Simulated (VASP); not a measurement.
# HfSiO4 (P4/mmm) in VASP: notebook

The runs below take HfSiO4 through single point, relaxation of cell and atoms, with PBE.

All numbers are computed with VASP 6.6.1; they aren't measurements. Logs are shortened: lines on timing, memory, paths and dates and some standing lists are left out, and cuts for length are marked.

## (1) The cell of the first run

The structure is tetragonal, space group P4/mmm (No. 123). Conventional cell: a = 4.900 Å, b = 4.900 Å, c = 2.605 Å, α = 90.00°, β = 90.00°, γ = 90.00°. Hf (site symmetry 4/mmm) has 2 Hf at 2.60 Å and 8 O at 2.64 Å within 3.4 Å. Within 2.7 Å of Si (site symmetry 4/mmm) lie 8 O at 1.95 Å and 2 Si at 2.60 Å. Within 2.7 Å of O (site symmetry m2m) lie 2 Si at 1.95 Å and 5 O at 1.99 to 2.60 Å and 2 Hf at 2.64 Å.

The cell was generated, and may not be a known phase.

## (2) Single point, PBE

File INCAR:

```
ALGO = Normal ; EDIFF = 1E-6
ENCUT = 520 ; GGA = PE
ISIF = 2 ; ISMEAR = 0
LASPH = T ; LCHARG = T
LELF = T ; LREAL = F
LVHAR = T ; LWAVE = F
NBANDS = 28 ; NELM = 100
PREC = Accurate ; SIGMA = 0.1
```

File KPOINTS:

```
k-points
0
Gamma
  4 4 4
```

File POSCAR:

```
HfSiO4
1.0
    4.9001076565      0.0000000000      0.0000000000
    0.0000000000      4.9001076565      0.0000000000
    0.0000000000      0.0000000000      2.6046708557
Hf Si O
1 1 4
Direct
    0.5000000000      0.5000000000      0.1505035833
    0.0000000000      0.0000000000      0.6505301770
    0.2973572105      0.0000000000      0.1505163999
    0.7026427895      0.0000000000      0.1505163999
    0.0000000000      0.2973572105      0.1505163999
    0.0000000000      0.7026427895      0.1505163999
```

Potentials or basis: VASP PAW PBE potentials, release 64 (Hf_pv, Si, O).

Run with:

```bash
$ cat potpaw_PBE.64/Hf_pv/POTCAR potpaw_PBE.64/Si/POTCAR potpaw_PBE.64/O/POTCAR > POTCAR
$ mpirun -np 1 vasp_std > vasp.out
```

OUTCAR:

```text
EDIFF = 1E-6
   ENCUT = 520
   GGA = PE
   ISIF = 2
   ISMEAR = 0
   LASPH = T
   LREAL = F
   NELM = 100
   PREC = Accurate

 ion  position               nearest neighbor table
   1  0.500  0.500  0.151-   3 2.64   4 2.64   5 2.64   6 2.64   3 2.64   4 2.64   5 2.64   6 2.64

   2  0.000  0.000  0.651-   3 1.95   4 1.95   5 1.95   6 1.95   3 1.95   4 1.95   5 1.95   6 1.95

   3  0.297  0.000  0.151-   2 1.95   2 1.95   1 2.64   1 2.64
   4  0.703  0.000  0.151-   2 1.95   2 1.95   1 2.64   1 2.64
   5  0.000  0.297  0.151-   2 1.95   2 1.95   1 2.64   1 2.64
   6  0.000  0.703  0.151-   2 1.95   2 1.95   1 2.64   1 2.64

  LATTYP: Found a simple tetragonal cell.
 ALAT       =     4.9001076565
 C/A-ratio  =     0.5315538021

  Lattice vectors:

 A1 = (   4.9001076565,   0.0000000000,   0.0000000000)
 A2 = (   0.0000000000,   4.9001076565,   0.0000000000)
 A3 = (   0.0000000000,   0.0000000000,   2.6046708557)

Analysis of symmetry for initial positions (statically):
=====================================================================
 Subroutine PRICEL returns:
 Original cell was already a primitive cell.

 Routine SETGRP: Setting up the symmetry group for a
 simple tetragonal supercell.

 Subroutine GETGRP returns: Found  8 space group operations
 (whereof  8 operations were pure point group operations)
 out of a pool of 16 trial point group operations.

The static configuration has the point symmetry C_4v.

Analysis of symmetry for dynamics (positions and initial velocities):
=====================================================================
 Subroutine PRICEL returns:
 Original cell was already a primitive cell.

 Routine SETGRP: Setting up the symmetry group for a
 simple tetragonal supercell.

 Subroutine GETGRP returns: Found  8 space group operations
 (whereof  8 operations were pure point group operations)
 out of a pool of 16 trial point group operations.

The dynamic configuration has the point symmetry C_4v.

 Subroutine INISYM returns: Found  8 space group operations
 (whereof  8 operations are pure point group operations),
 and found     1 'primitive' translations

----------------------------------------------------------------------------------------

                                     Primitive cell

  volume of cell :      62.5409

  direct lattice vectors                    reciprocal lattice vectors
     4.900107657  0.000000000  0.000000000     0.204077149  0.000000000  0.000000000
     0.000000000  4.900107657  0.000000000     0.000000000  0.204077149  0.000000000
     0.000000000  0.000000000  2.604670856     0.000000000  0.000000000  0.383925669

  length of vectors
     4.900107657  4.900107657  2.604670856     0.204077149  0.204077149  0.383925669

  position of ions in fractional coordinates (direct lattice)
     0.500000000  0.500000000  0.150503583
     0.000000000  0.000000000  0.650530177
     0.297357211  0.000000000  0.150516400
     0.702642789  0.000000000  0.150516400
     0.000000000  0.297357211  0.150516400
     0.000000000  0.702642789  0.150516400

  ion indices of the primitive-cell ions
   primitive index   ion index
                 1           1
                 2           2
                 3           3
                 4           4
                 5           5
                 6           6

----------------------------------------------------------------------------------------

 KPOINTS: k-points

Automatic generation of k-mesh.
 Grid dimensions read from file:
 generate k-points for:    4    4    4

 Generating k-lattice:

  Cartesian coordinates                     Fractional coordinates (reciprocal lattice)
     0.051019287  0.000000000  0.000000000     0.250000000  0.000000000  0.000000000
     0.000000000  0.051019287  0.000000000     0.000000000  0.250000000  0.000000000
     0.000000000  0.000000000  0.095981417     0.000000000  0.000000000  0.250000000

  Length of vectors
     0.051019287  0.051019287  0.095981417

  Shift w.r.t. Gamma in fractional coordinates (k-lattice)
     0.000000000  0.000000000  0.000000000

 Subroutine IBZKPT returns following result:
 ===========================================

 Found     18 irreducible k-points:

 Following reciprocal coordinates:
            Coordinates               Weight
  0.000000  0.000000  0.000000      1.000000
  0.250000  0.000000  0.000000      4.000000
  0.500000  0.000000  0.000000      2.000000
  0.250000  0.250000  0.000000      4.000000
  0.500000  0.250000  0.000000      4.000000
  0.500000  0.500000  0.000000      1.000000
[... 10 lines left out ...]
  0.500000  0.250000  0.500000      4.000000
  0.500000  0.500000  0.500000      1.000000
   k-points           NKPTS =     18   k-points in BZ     NKDIM =     18   number of bands    NBANDS=     28
   number of dos      NEDOS =    301   number of ions     NIONS =      6
   total plane-waves  NPLWV =  25920
   dimension x,y,z NGX =    36 NGY =   36 NGZ =   20
[... 65 lines left out ...]
 cond. band min:       6.2550805720   @ k =   0.5000   0.5000   0.2500
 fundamental gap:      0.1198632786
 Fermi energy:         6.2421067289

 k-point     1 :       0.0000    0.0000    0.0000
  band No.  band energies     occupation
      1     -25.7584      2.00000
      2     -25.7584      2.00000
      3     -24.8934      2.00000
      4     -15.8868      2.00000
      5     -12.2762      2.00000
      6     -12.2762      2.00000
[... 20 lines left out ...]
     27      13.4833      0.00000
     28      13.4833      0.00000

 k-point     2 :       0.2500    0.0000    0.0000
  band No.  band energies     occupation
      1     -25.7642      2.00000
      2     -25.7578      2.00000
      3     -24.8934      2.00000
      4     -15.7192      2.00000
      5     -13.0819      2.00000
      6     -12.2905      2.00000
[... 20 lines left out ...]
     27      13.2895      0.00000
     28      13.7615      0.00000

 k-point     3 :       0.5000    0.0000    0.0000
  band No.  band energies     occupation
      1     -25.7700      2.00000
      2     -25.7571      2.00000
      3     -24.8933      2.00000
      4     -15.5014      2.00000
      5     -13.6052      2.00000
      6     -12.3048      2.00000
[... 20 lines left out ...]
     27      13.3273      0.00000
     28      14.2431      0.00000

 k-point     4 :       0.2500    0.2500    0.0000
  band No.  band energies     occupation
      1     -25.7636      2.00000
      2     -25.7632      2.00000
      3     -24.8933      2.00000
      4     -15.5610      2.00000
      5     -13.1392      2.00000
      6     -12.8913      2.00000
[... 20 lines left out ...]
     27      12.8545      0.00000
     28      13.6780      0.00000

 k-point     5 :       0.5000    0.2500    0.0000
  band No.  band energies     occupation
      1     -25.7690      2.00000
      2     -25.7625      2.00000
      3     -24.8933      2.00000
      4     -15.3528      2.00000
      5     -13.5520      2.00000
      6     -12.9713      2.00000
[... 20 lines left out ...]
     27      12.7225      0.00000
     28      12.8302      0.00000

 k-point     6 :       0.5000    0.5000    0.0000
  band No.  band energies     occupation
      1     -25.7680      2.00000
      2     -25.7680      2.00000
      3     -24.8933      2.00000
      4     -15.1516      2.00000
      5     -13.4980      2.00000
      6     -13.4980      2.00000
[... 277 lines left out ...]
      5     -12.6177      2.00000
      6     -11.3665      2.00000
[... 20 lines left out ...]
     27      14.5000      0.00000
     28      15.5915      0.00000

 k-point    16 :       0.2500    0.2500    0.5000
  band No.  band energies     occupation
      1     -27.0834      2.00000
      2     -25.4854      2.00000
      3     -25.4852      2.00000
      4     -14.2454      2.00000
      5     -12.1900      2.00000
      6     -11.9085      2.00000
[... 20 lines left out ...]
     27      15.0925      0.00000
     28      15.2229      0.00000

 k-point    17 :       0.5000    0.2500    0.5000
  band No.  band energies     occupation
      1     -27.0832      2.00000
      2     -25.4894      2.00000
      3     -25.4847      2.00000
      4     -14.0287      2.00000
      5     -12.5756      2.00000
      6     -12.0049      2.00000
[... 20 lines left out ...]
     27      14.5878      0.00000
     28      15.2966      0.00000

 k-point    18 :       0.5000    0.5000    0.5000
  band No.  band energies     occupation
      1     -27.0830      2.00000
      2     -25.4888      2.00000
      3     -25.4888      2.00000
      4     -13.8008      2.00000
      5     -12.5329      2.00000
      6     -12.5329      2.00000
[... 20 lines left out ...]
     27      14.7860      0.00000
     28      14.7860      0.00000

------------------------ aborting loop because EDIFF is reached ----------------------------------------

  FORCE on cell =-STRESS in cart. coord.  units (eV):
  Direction    XX          YY          ZZ          XY          YZ          ZX
  --------------------------------------------------------------------------------------
  -------------------------------------------------------------------------------------
  Total       -0.2088221     -0.2088221      0.1585978      0.0000000      0.0000000      0.0000000
  in kB       -5.3496203     -5.3496203      4.0629710      0.0000000      0.0000000      0.0000000
  external PRESSURE =      -2.2120899 kB  Pullay stress =       0.0000000 kB

 VOLUME and BASIS-vectors are now :
 -----------------------------------------------------------------------------
  energy-cutoff  :      520.00
  volume of cell :       62.54
      direct lattice vectors                 reciprocal lattice vectors
     4.900107657  0.000000000  0.000000000     0.204077149  0.000000000  0.000000000
     0.000000000  4.900107657  0.000000000     0.000000000  0.204077149  0.000000000
     0.000000000  0.000000000  2.604670856     0.000000000  0.000000000  0.383925669

 POSITION                                       TOTAL-FORCE (eV/Angst)
 -----------------------------------------------------------------------------------
      2.45005      2.45005      0.39201        -0.000000      0.000000      0.000201
      0.00000      0.00000      1.69442        -0.000000      0.000000     -0.000148
      1.45708      0.00000      0.39205         0.058278      0.000000     -0.000013
      3.44303      0.00000      0.39205        -0.058278     -0.000000     -0.000013
      0.00000      1.45708      0.39205         0.000000      0.058278     -0.000013
      0.00000      3.44303      0.39205        -0.000000     -0.058278     -0.000013
 -----------------------------------------------------------------------------------
    total drift:                               -0.000000      0.000000     -0.000100

  FREE ENERGIE OF THE ION-ELECTRON SYSTEM (eV)
  ---------------------------------------------------
  free  energy   TOTEN  =       -38.4312533471 eV

  energy  without entropy=      -38.4158403584  energy(sigma->0) =      -38.42354685
```

Run time: 50 s. Hardware: 1 thread of Intel Xeon 8259CL, shared host; peak memory 0.18 GiB.

Results:

| Property | Result |
| --- | --- |
| Free energy | -38.4313 eV |
| Pressure | -0.2 GPa |
| Largest force | 0.058 eV/Å |
| Band gap on the k mesh | zero (bands 19 and 20 overlap by 1.22 eV) |

Forces in eV/Å, atoms in the order of the input:
```
Hf   0.000  0.000  0.000
Si   0.000  0.000  0.000
O    0.058  0.000  0.000
O   -0.058  0.000  0.000
O    0.000  0.058  0.000
O    0.000 -0.058  0.000
```

Stress tensor (GPa, compression positive):
```
-0.53  0.00  0.00
 0.00 -0.53  0.00
 0.00  0.00  0.41
```

Caveat: the k points lie up to 0.60 Å⁻¹ apart, too coarse for converged energies and pressures of a metal; spin-orbit coupling is left out, which moves the levels of the heavy elements.

## (3) Single point, PBE

This run uses another cell than the first one, of 10.67 Å³/atom.

File INCAR:

```
PREC     = Accurate       # precision mode
ENCUT    = 520            # plane-wave cutoff, eV
EDIFF    = 1E-6           # SCF threshold, eV
ISMEAR   = 0              # smearing method
SIGMA    = 0.1            # smearing width, eV
LREAL    = F              # projectors in reciprocal space
LASPH    = T              # aspherical terms in the spheres
NELM     = 100            # most SCF steps
ALGO     = Normal         # electronic algorithm
ISIF     = 2              # what is computed and relaxed
LWAVE    = F              # write WAVECAR
LCHARG   = F              # write CHGCAR
GGA      = PE             # functional
NBANDS   = 28             # bands
```

File KPOINTS:

```
regular mesh
0
Gamma
  4 4 6
```

File POSCAR:

```
HfSiO4
1.0
    4.9070467683      0.0000000000      0.0000000000
    0.0000000000      4.9070467683      0.0000000000
    0.0000000000      0.0000000000      2.6597016393
Hf Si O
1 1 4
Direct
    0.5000000000      0.5000000000      0.0000000000
    0.0000000000      0.0000000000      0.5000000000
    0.2973123378      0.0000000000      0.0000000000
    0.7026876622      0.0000000000      0.0000000000
    0.0000000000      0.2973123378      0.0000000000
    0.0000000000      0.7026876622      0.0000000000
```

Potentials or basis: VASP PAW PBE potentials, release 64 (Hf_pv, Si, O).

Run with:

```bash
$ cat potpaw_PBE.64/Hf_pv/POTCAR potpaw_PBE.64/Si/POTCAR potpaw_PBE.64/O/POTCAR > POTCAR
$ mpirun -np 1 vasp_std > vasp.out
```

Wall time 44 s (1 thread of Intel Xeon 8259CL, shared host); peak memory 0.19 GiB.

Results (log left out):

```yaml
Free_energy: -38.6562 eV
Pressure: -0.4 GPa
Largest_force: 0.061 eV/Å
Band_gap_on_the_k_mesh: zero (bands 19 and 20 overlap by 1.24 eV)
```

Forces on the atoms (eV/Å):
```
Hf   0.000  0.000  0.000
Si   0.000  0.000  0.000
O    0.061  0.000  0.000
O   -0.061  0.000  0.000
O    0.000  0.061  0.000
O    0.000 -0.061  0.000
```

Stress tensor (GPa, compression positive):
```
-0.58  0.00  0.00
 0.00 -0.58  0.00
 0.00  0.00 -0.12
```

Levels at points of the mesh, in eV from the Fermi level:
```
           k point  band 15  band 16  band 17  band 18  band 19  band 20  band 21  band 22  band 23  band 24
(0.00, 0.00, 0.00)    -1.90    -1.90    -1.46    -0.90    -0.90     0.28     1.66     3.11     3.70     3.90
(0.50, 0.00, 0.00)    -2.59    -1.89    -1.02    -1.01    -0.65    -0.58     2.57     2.97     3.66     4.68
(0.50, 0.50, 0.00)    -2.63    -2.62    -1.95    -1.95    -0.63     1.44     1.78     4.09     4.18     4.43
(0.00, 0.00, 0.50)    -3.62    -2.68    -0.73    -0.73    -0.34    -0.34     0.51     2.98     4.16     4.57
(0.50, 0.00, 0.50)    -3.17    -2.99    -1.08    -0.50    -0.41    -0.19    -0.02     3.94     4.55     4.83
(0.50, 0.50, 0.50)    -3.22    -1.84    -1.35    -1.35    -0.28    -0.28     1.71     3.43     3.78     4.93
```

Caveat: the k points lie up to 0.39 Å⁻¹ apart, too coarse for converged energies and pressures of a metal; spin-orbit coupling is left out, which moves the levels of the heavy elements.

## (4) Relaxation of cell and atoms, PBE

File INCAR:

```
PREC = Accurate ; ENCUT = 600
EDIFF = 1E-7 ; ISMEAR = 0
SIGMA = 0.1 ; LREAL = False
LASPH = True ; NELM = 60
ALGO = Normal ; ISIF = 3
LWAVE = False ; LCHARG = False
GGA = PE ; IBRION = 2
NSW = 90 ; EDIFFG = -0.04
```

KPOINTS is that of step 3.

File POSCAR:

```
HfSiO4
1.0
    4.9001076565      0.0000000000      0.0000000000
    0.0000000000      4.9001076565      0.0000000000
    0.0000000000      0.0000000000      2.6046708557
Hf Si O
1 1 4
Direct
    0.5000000000      0.5000000000      0.0000000000
    0.0000000000      0.0000000000      0.5000000000
    0.2973572105      0.0000000000      0.0000000000
    0.7026427895      0.0000000000      0.0000000000
    0.0000000000      0.2973572105      0.0000000000
    0.0000000000      0.7026427895      0.0000000000
```

Run with:

```bash
$ cat potpaw_PBE.64/Hf_pv/POTCAR potpaw_PBE.64/Si/POTCAR potpaw_PBE.64/O/POTCAR > POTCAR
$ mpirun -np 1 vasp_std > vasp.out
```

It took 4.2 min on 1 thread of Intel Xeon 8259CL, shared host; peak memory 0.22 GiB.

It converged, with:

```yaml
Free_energy: -38.6621 eV
Relaxed_volume: 10.63 Å³/atom
Relaxed_cell: a = 4.899 Å, b = 4.899 Å, c = 2.658 Å, α = 90.00°, β = 90.00°, γ = 90.00°
Space_group_after_relaxing_to_0.1_Å: P4/mmm (No. 123)
Energy_gained_by_relaxing: 8.0 meV/atom
Ionic_steps: 6
Pressure_after_relaxing: 0.0 GPa
Largest_force_after_relaxing: 0.004 eV/Å
Band_gap_on_the_k_mesh: zero (bands 19 and 20 overlap by 1.26 eV)
```

Forces on the atoms (eV/Å):
```
Hf   0.000  0.000  0.000
Si   0.000  0.000  0.000
O    0.004  0.000  0.000
O   -0.004  0.000  0.000
O    0.000  0.004  0.000
O    0.000 -0.004  0.000
```

Stress tensor (GPa, compression positive):
```
-0.09  0.00  0.00
 0.00 -0.09  0.00
 0.00  0.00  0.17
```

Step by step:
```csv
step,energy change (eV),largest force (eV/Å),pressure (GPa),volume (Å³)
1,0.0000,0.0191,3.80,62.54
2,-0.0148,0.1343,-2.36,64.77
3,-0.0478,0.0734,0.22,63.74
4,-0.0478,0.0721,0.28,63.71
5,-0.0478,0.0634,-0.29,63.86
6,-0.0481,0.0041,0.00,63.79
```

Final structure:
```
Hf Si O
1.0
     4.89902    0.00000    0.00000
     0.00000    4.89902    0.00000
     0.00000    0.00000    2.65769
Hf Si O
1 1 4
Direct
  0.50000 0.50000 0.00000
  0.00000 0.00000 0.50000
  0.29778 0.00000 0.00000
  0.70222 0.00000 0.00000
  0.00000 0.29778 0.00000
  0.00000 0.70222 0.00000
```

Levels at points of the mesh, in eV from the Fermi level:
| k point | band 16 | band 17 | band 18 | band 19 | band 20 | band 21 | band 22 | band 23 |
| --- | --- | --- | --- | --- | --- | --- | --- | --- |
| (0.00, 0.00, 0.00) | -1.90 | -1.48 | -0.89 | -0.89 | 0.28 | 1.68 | 3.13 | 3.91 |
| (0.50, 0.00, 0.00) | -1.89 | -1.03 | -1.00 | -0.65 | -0.59 | 2.59 | 2.98 | 3.69 |
| (0.50, 0.50, 0.00) | -2.65 | -1.95 | -1.95 | -0.63 | 1.47 | 1.80 | 4.11 | 4.22 |
| (0.00, 0.00, 0.50) | -2.71 | -0.73 | -0.73 | -0.32 | -0.32 | 0.51 | 2.98 | 4.18 |
| (0.50, 0.00, 0.50) | -2.99 | -1.08 | -0.49 | -0.40 | -0.20 | -0.01 | 3.96 | 4.58 |
| (0.50, 0.50, 0.50) | -1.88 | -1.35 | -1.35 | -0.27 | -0.27 | 1.73 | 3.45 | 3.78 |

Caveat: the k points lie up to 0.39 Å⁻¹ apart in the final cell, too coarse for converged energies and pressures of a metal; spin-orbit coupling is left out, which moves the levels of the heavy elements.

## (5) Overview

| task | cell | k mesh | cutoff (eV) | gap on the mesh (eV) | pressure (GPa) | largest force (eV/Å) |
| --- | --- | --- | --- | --- | --- | --- |
| single point | a = 4.900, b = 4.900, c = 2.605 Å, 6 atoms | 4 × 4 × 4 | 520 | none | -0.2 | 0.06 |
| single point | a = 4.907, b = 4.907, c = 2.660 Å, 6 atoms | 4 × 4 × 6 | 520 | none | -0.4 | 0.06 |
| relaxation of cell and atoms | relaxed from a = 4.900, b = 4.900, c = 2.605 Å, 6 atoms | 4 × 4 × 6 | 600 | none | 0.0 | - |

Alike in all rows: level PBE; potentials or basis VASP PAW PBE potentials, release 64 (Hf_pv, Si, O); no spin polarisation; smearing gaussian 0.1 eV.

Caveats: all runs use coarse meshes; spin-orbit coupling is left out, which moves the levels of the heavy elements.

Total energies depend on the potentials used, so only differences within one code and one set of settings carry meaning.

The gap in the log of VASP goes by the Fermi energy; the results here count the filled bands.